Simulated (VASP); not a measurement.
# ReAu (Fd-3m) in VASP: further runs, part 2 of 2

VASP 6.6.1. Earlier steps stand in the parts before.

**4. Relaxation of cell and atoms, PBE**

Contents of INCAR:

```
PREC = Accurate ; ENCUT = 600
EDIFF = 1E-7 ; ISMEAR = 0
SIGMA = 0.1 ; LREAL = False
LASPH = True ; NELM = 120
ALGO = Normal ; ISIF = 3
LWAVE = False ; LCHARG = False
GGA = PE ; IBRION = 2
NSW = 90 ; EDIFFG = -0.04
GGA_COMPAT = False ; NELMIN = 4
```

Contents of KPOINTS:

```
Automatic mesh
0
Gamma
  6 6 6
```

Contents of POSCAR:

```
ReAu
1.0
    0.0000000000      3.2047756371      3.2047756371
    3.2047756371      0.0000000000      3.2047756371
    3.2047756371      3.2047756371      0.0000000000
Re Au
2 2
Direct
    0.0000000000      0.0000000000      0.0000000000
    0.2500000000      0.2500000000      0.2500000000
    0.5000000000      0.5000000000      0.5000000000
    0.7500000000      0.7500000000      0.7500000000
```

Potentials or basis: VASP PAW PBE potentials, release 64 (Re, Au).

Command:

```
cat potpaw_PBE.64/Re/POTCAR potpaw_PBE.64/Au/POTCAR > POTCAR
mpirun -np 1 vasp_std > vasp.out
```

OUTCAR:

```text
PREC = Accurate
   ENCUT = 600
   EDIFF = 1E-7
   ISMEAR = 0
   LREAL = False
   LASPH = True
   NELM = 120
   ISIF = 3
   GGA = PE
   IBRION = 2
   NSW = 90
   EDIFFG = -0.04
   NELMIN = 4

 ion  position               nearest neighbor table
   1  0.000  0.000  0.000-   2 2.78   4 2.78   4 2.78   4 2.78   4 2.78   2 2.78   2 2.78   2 2.78
                             3 3.20   3 3.20   3 3.20   3 3.20   3 3.20   3 3.20
   2  0.250  0.250  0.250-   1 2.78   3 2.78   1 2.78   1 2.78   1 2.78   3 2.78   3 2.78   3 2.78
                             4 3.20   4 3.20   4 3.20   4 3.20   4 3.20   4 3.20
   3  0.500  0.500  0.500-   2 2.78   4 2.78   2 2.78   2 2.78   2 2.78   4 2.78   4 2.78   4 2.78
                             1 3.20   1 3.20   1 3.20   1 3.20   1 3.20   1 3.20
   4  0.750  0.750  0.750-   1 2.78   3 2.78   3 2.78   3 2.78   3 2.78   1 2.78   1 2.78   1 2.78
                             2 3.20   2 3.20   2 3.20   2 3.20   2 3.20   2 3.20

  LATTYP: Found a face centered cubic cell.
 ALAT       =     6.4095512742

  Lattice vectors:

 A1 = (   0.0000000000,   3.2047756371,   3.2047756371)
 A2 = (   3.2047756371,   0.0000000000,   3.2047756371)
 A3 = (   3.2047756371,   3.2047756371,   0.0000000000)

Analysis of symmetry for initial positions (statically):
=====================================================================
[... 161 lines left out ...]

 number of electron      36.0000002 magnetization

 Free energy of the ion-electron system (eV)
  ---------------------------------------------------
  ext. energy  EPLUGINS =         0.00000000
  ---------------------------------------------------
  free energy    TOTEN  =       -28.28818407 eV

  energy without entropy =      -28.26828448  energy(sigma->0) =      -28.27823427

------------------------ aborting loop because EDIFF is reached ----------------------------------------

  FORCE on cell =-STRESS in cart. coord.  units (eV):
  Direction    XX          YY          ZZ          XY          YZ          ZX
  --------------------------------------------------------------------------------------
  -------------------------------------------------------------------------------------
  Total       -0.3480319     -0.3480319     -0.3480319      0.0000000      0.0000000      0.0000000
  in kB       -8.4704549     -8.4704549     -8.4704549      0.0000000      0.0000000      0.0000000
  external PRESSURE =      -8.4704549 kB  Pullay stress =       0.0000000 kB
[... 63 lines left out ...]
--------------------------------------- Ionic step        3  -------------------------------------------

 number of electron      36.0000002 magnetization

 Free energy of the ion-electron system (eV)
  ---------------------------------------------------
  ext. energy  EPLUGINS =         0.00000000
  ---------------------------------------------------
  free energy    TOTEN  =       -28.28880947 eV

  energy without entropy =      -28.26900497  energy(sigma->0) =      -28.27890722

 E-fermi :   8.8702     XC(G=0): -13.0540

 val. band max:        8.8653328128   @ k =   0.3333   0.1667   0.0000
 cond. band min:       8.9259250657   @ k =   0.5000   0.3333   0.1667
 fundamental gap:      0.0605922529
 Fermi energy:         8.8702492206

 k-point     1 :       0.0000    0.0000    0.0000
  band No.  band energies     occupation
      1      -1.3755      2.00000
      2       1.8030      2.00000
      3       1.8030      2.00000
      4       3.0321      2.00000
      5       3.0321      2.00000
      6       3.0321      2.00000
[... 420 lines left out ...]
  FREE ENERGIE OF THE ION-ELECTRON SYSTEM (eV)
  ---------------------------------------------------
  free  energy   TOTEN  =       -28.2888094700 eV

  energy  without entropy=      -28.2690049715  energy(sigma->0) =      -28.27890722

 reached required accuracy - stopping structural energy minimisation
```

OSZICAR:

```text
N       E                     dE             d eps       ncg     rms          rms(c)
DAV:   1     0.184629404240E+03    0.18463E+03   -0.19601E+04  1408   0.204E+03
DAV:   2    -0.173734216207E+02   -0.20200E+03   -0.19414E+03  1122   0.452E+02
DAV:   3    -0.295981215248E+02   -0.12225E+02   -0.11908E+02  1384   0.115E+02
[... 26 lines left out ...]
DAV:   3    -0.282891274802E+02    0.25792E-02   -0.96570E-03  1308   0.252E+00    0.276E-01
DAV:   4    -0.282888025630E+02    0.32492E-03   -0.20420E-03  1170   0.486E-01    0.210E-01
DAV:   5    -0.282888152543E+02   -0.12691E-04   -0.14958E-04  1266   0.175E-01    0.485E-02
DAV:   6    -0.282888091794E+02    0.60749E-05   -0.45148E-05  1328   0.157E-01    0.354E-03
DAV:   7    -0.282888095340E+02   -0.35458E-06   -0.28763E-06  1114   0.245E-02    0.250E-03
DAV:   8    -0.282888094700E+02    0.64066E-07   -0.28326E-07   660   0.141E-02
   3 F= -.28288809E+02 E0= -.28278907E+02  d E =-.625403E-03
```

CONTCAR:

```text
ReAu
   1.00000000000000
    -0.0000000000000000    3.2009870175494637    3.2009870175494637
     3.2009870175494637    0.0000000000000000    3.2009870175494637
     3.2009870175494637    3.2009870175494637    0.0000000000000000
  Re              Au
     2     2
Direct
     0.0000000000000000    0.0000000000000000    0.0000000000000000
     0.2500000000000000    0.2500000000000000    0.2500000000000000
     0.5000000000000000    0.5000000000000000    0.5000000000000000
     0.7500000000000000    0.7500000000000000    0.7500000000000000

  0.00000000E+00  0.00000000E+00  0.00000000E+00
  0.00000000E+00  0.00000000E+00  0.00000000E+00
  0.00000000E+00  0.00000000E+00  0.00000000E+00
  0.00000000E+00  0.00000000E+00  0.00000000E+00
```

Wall time 64 s (1 thread of Intel Xeon 8481C, shared host); peak memory 0.22 GiB.

What came out:

* Free energy: -28.2888 eV
* Relaxed volume: 16.40 Å³/atom
* Relaxed cell: a = 4.527 Å, b = 4.527 Å, c = 4.527 Å, α = 60.00°, β = 60.00°, γ = 60.00°
* Space group after relaxing (to 0.1 Å): Fd-3m (No. 227)
* Energy gained by relaxing: 0.2 meV/atom
* Ionic steps: 3
* Pressure after relaxing: 0.0 GPa
* Band gap on the k mesh: zero (bands 18 and 19 overlap by 1.12 eV)

Step by step:
| step | energy change (eV) | largest force (eV/Å) | pressure (GPa) | volume (Å³) |
| --- | --- | --- | --- | --- |
| 1 | 0.0000 | 0.0000 | -0.85 | 65.83 |
| 2 | 0.0036 | 0.0000 | 2.31 | 65.00 |
| 3 | -0.0006 | 0.0000 | 0.00 | 65.60 |

Final structure:
```yaml
crystal:
  lattice:
    - [0.00000, 3.20099, 3.20099]
    - [3.20099, 0.00000, 3.20099]
    - [3.20099, 3.20099, 0.00000]
  atoms:
    - { symbol: Re, position: [0.00000, 0.00000, 0.00000] }
    - { symbol: Re, position: [0.25000, 0.25000, 0.25000] }
    - { symbol: Au, position: [0.50000, 0.50000, 0.50000] }
    - { symbol: Au, position: [0.75000, 0.75000, 0.75000] }
```

Levels at points of the mesh, in eV from the Fermi level:
| k point | band 15 | band 16 | band 17 | band 18 | band 19 | band 20 | band 21 | band 22 |
| --- | --- | --- | --- | --- | --- | --- | --- | --- |
| (0.00, 0.00, 0.00) | -0.64 | -0.64 | 0.60 | 0.60 | 0.60 | 1.34 | 1.34 | 3.64 |
| (0.50, 0.00, 0.00) | -1.72 | -1.72 | -1.22 | 0.41 | 0.41 | 0.95 | 0.95 | 1.47 |
| (0.50, 0.50, 0.00) | -1.42 | -1.42 | -0.57 | -0.57 | -0.24 | -0.24 | 1.08 | 1.08 |

Caveat: spin-orbit coupling is left out, which moves the levels of the heavy elements.

**5. The runs side by side**

```tsv
task	cell	k mesh	gap on the mesh (eV)	pressure (GPa)	relaxed volume (Å³/atom)
single point	a = 4.532 Å, angles 60.0°, 4 atoms	4 × 4 × 4	none	-0.5	-
relaxation of cell and atoms	relaxed from a = 4.636 Å, angles 60.0°, 4 atoms	4 × 4 × 4	none	-0.3	16.44
relaxation of cell and atoms	relaxed from a = 4.532 Å, angles 60.0°, 4 atoms	6 × 6 × 6	none	0.0	16.40
```

Alike in all rows: level PBE; potentials or basis VASP PAW PBE potentials, release 64 (Re, Au); no spin polarisation; cutoff (eV) 600; smearing gaussian 0.1 eV.

Caveats: some runs use coarse meshes; spin-orbit coupling is left out, which moves the levels of the heavy elements.

Absolute energies hang on the potentials; compare differences alone.

The gap in the log of VASP goes by the Fermi energy; the results here count the filled bands.